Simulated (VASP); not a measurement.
A run of VASP 6.6.1 is set up as follows.

File POSCAR:

```
BN
1.0
    2.4913353474      0.0000000000      0.0000000000
   -1.2456676737      2.1575597002      0.0000000000
    0.0000000000      0.0000000000      4.0010591824
B N
2 2
Direct
    0.0000000000      0.0000000000      0.0000000000
    0.0000000000      0.0000000000      0.5000000000
    0.3333333333      0.6666666667      0.2500000000
    0.6666666667      0.3333333333      0.7500000000
```

The input INCAR.step1:

```
SYSTEM = BN
PREC = Accurate
ENCUT = 660
ISMEAR = 1
SIGMA = 0.001
LREAL = .FALSE.
LASPH = .TRUE.
NELM = 120
NBANDS = 16
GGA = PE
ALGO = Normal
EDIFF = 1E-5
LWAVE = .TRUE.
LCHARG = .FALSE.
GGA_COMPAT = .FALSE.
```

File INCAR.step2:

```
SYSTEM = BN
PREC = Accurate
ENCUT = 660
EDIFF = 1E-6
ISMEAR = 1
SIGMA = 0.001
LREAL = .FALSE.
LASPH = .TRUE.
NELM = 120
ALGO = Normal
ISIF = 2
LWAVE = .FALSE.
LCHARG = .FALSE.
METAGGA = R2SCAN
LMIXTAU = .TRUE.
NBANDS = 16
ISTART = 1
GGA_COMPAT = .FALSE.
```

File KPOINTS:

```
regular mesh
0
G
  9 9 4
  0 0 0
```

Potentials or basis: VASP PAW PBE potentials, release 64 (B, N).

Command:

```console
$ cat potpaw_PBE.64/B/POTCAR potpaw_PBE.64/N/POTCAR > POTCAR
$ cp INCAR.step1 INCAR
$ mpirun -np 1 vasp_std > vasp.out
$ cp INCAR.step2 INCAR
$ mpirun -np 1 vasp_std > vasp.out
```

(1) Estimate the band gap on the k mesh.

(2) Predict the pressure.

## Answers

(1) 1.85 eV (least direct gap 5.88 eV).

(2) 0.4 GPa.

Caveat: the PAW data sets were made with another functional, which shifts forces and pressure a little.

Run time: the r2SCAN single point behind this (4 atoms in its input) took 87 s (wall time) on one MPI rank of Intel Xeon (Emerald Rapids). The host was shared with other jobs, which can slow a run.
